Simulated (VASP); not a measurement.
Write the native input for VASP 6.6.1 that does the following.

| Quantity | Value |
| --- | --- |
| Task | relaxation of cell and atoms |
| Functional | PBE |
| Potentials or basis | VASP PAW PBE potentials, release 64 (Mg, Cd, Te) |
| Cutoff | 600 eV |
| k mesh | 4 × 4 × 4 |
| Occupations | gaussian, width 0.2 eV |
| Spin | no spin polarisation |
| Dipole correction | no |
| Further INCAR settings | ALGO = Fast; EDIFF = 1e-06; IBRION = 2; EDIFFG = -0.08; NSW = 36; ISIF = 3 |

The structure of Mg3Cd2Te3 lies in POSCAR:

```
Mg3Cd2Te3
1.0
   -3.2412257100      3.2412257100      5.8700774000
    3.2412257100     -3.2412257100      5.8700774000
    3.2412257100      3.2412257100     -5.8700774000
Mg Cd Te
3 2 3
Direct
    0.5000000000      0.0000000000      0.5000000000
    0.0000000000      0.5000000000      0.5000000000
    0.5000000000      0.5000000000      0.0000000000
    0.7500000000      0.2500000000      0.5000000000
    0.2500000000      0.7500000000      0.5000000000
    0.0000000000      0.0000000000      0.0000000000
    0.7072720200      0.7072720200      0.0000000000
    0.2927279800      0.2927279800      0.0000000000
```

The cell was generated, and may not be a known phase.

These files were run (other wordings do the same):

INCAR

```
SYSTEM = Mg3Cd2Te3
ALGO = Fast
EDIFF = 1E-6
EDIFFG = -0.08
ENCUT = 600
GGA = PE
IBRION = 2
ISIF = 3
ISMEAR = 0
LASPH = .True.
LCHARG = .False.
LREAL = .False.
LWAVE = .False.
NELM = 60
NSW = 36
PREC = Accurate
SIGMA = 0.2
```

KPOINTS

```
k-points
0
Gamma
  4 4 4
  0 0 0
```

Potentials or basis: VASP PAW PBE potentials, release 64 (Mg, Cd, Te).

The run is started by

```console
$ cat potpaw_PBE.64/Mg/POTCAR potpaw_PBE.64/Cd/POTCAR potpaw_PBE.64/Te/POTCAR > POTCAR
$ mpirun -np 1 vasp_std > vasp.out
```

It gave:

* Relaxed volume: 30.37 Å³/atom
* Relaxed cell: a = 7.897 Å, b = 7.897 Å, c = 7.897 Å, α = 134.95°, β = 134.95°, γ = 65.61°
* Space group after relaxing (to 0.1 Å): I4/mmm (No. 139)
* Energy gained by relaxing: 144.7 meV/atom
* Ionic steps: 12
* Pressure after relaxing: 0.0 GPa
* Largest force after relaxing: 0.015 eV/Å
* Band gap on the k mesh: zero (bands 24 and 25 overlap by 1.95 eV)

Caveat: spin-orbit coupling is left out, which moves the levels of the heavy elements.

Run time: 16 min on 1 thread of Intel(R) Xeon(R) Platinum 8559C (Emerald Rapids) (shared host), peak memory 0.58 GiB.
